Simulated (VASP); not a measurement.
In2O3:

```
In O
1.0
     2.75382    1.58992    4.85434
    -2.75382    1.58992    4.85434
     0.00000   -3.17984    4.85434
In O
4 6
Direct
  0.85704 0.85704 0.85704
  0.35704 0.35704 0.35704
  0.14296 0.14296 0.14296
  0.64296 0.64296 0.64296
  0.45339 0.04661 0.75000
  0.04661 0.75000 0.45339
  0.54661 0.95339 0.25000
  0.25000 0.54661 0.95339
  0.95339 0.25000 0.54661
  0.75000 0.45339 0.04661
```

Base run:

| Property | Result |
| --- | --- |
| Program | VASP 6.6.1 |
| Functional | HSE06 |
| Potentials or basis | VASP PAW PBE potentials, release 64 (In_d, O) |
| Cutoff | 520 eV |
| k mesh | 4 × 4 × 4 |
| Occupations | gaussian, width 0.01 eV |
| Spin | no spin polarisation |

Its results: band gap on the k mesh 2.73 eV; pressure -0.3 GPa; largest force 0.029 eV/Å.

Problem. The run is repeated on the same cell with these changes: functional from HSE06 to PBE0; further incar settings from ALGO = Normal; EDIFF = 1e-07; NBANDS = 55 to ALGO = Normal; EDIFF = 1e-06; NBANDS = 55. What comes out?

Solution. Band gap on the k mesh 3.44 eV; pressure -0.6 GPa; largest force 0.029 eV/Å.

Caveats: the PAW data sets were made with another functional, which shifts forces and pressure a little; spin-orbit coupling is left out, which moves the levels of the heavy elements.

Wall times with 10 atoms in the input: PBE0 single point, 26 min on 8 MPI ranks; HSE06 single point, 78 min on 4 MPI ranks. They ran on Intel Xeon 6975P-C (Granite Rapids). Launch command of the longer: `mpirun -np 4 vasp_std > vasp.out`. This isn't a like-for-like benchmark. The hosts were shared with other jobs.
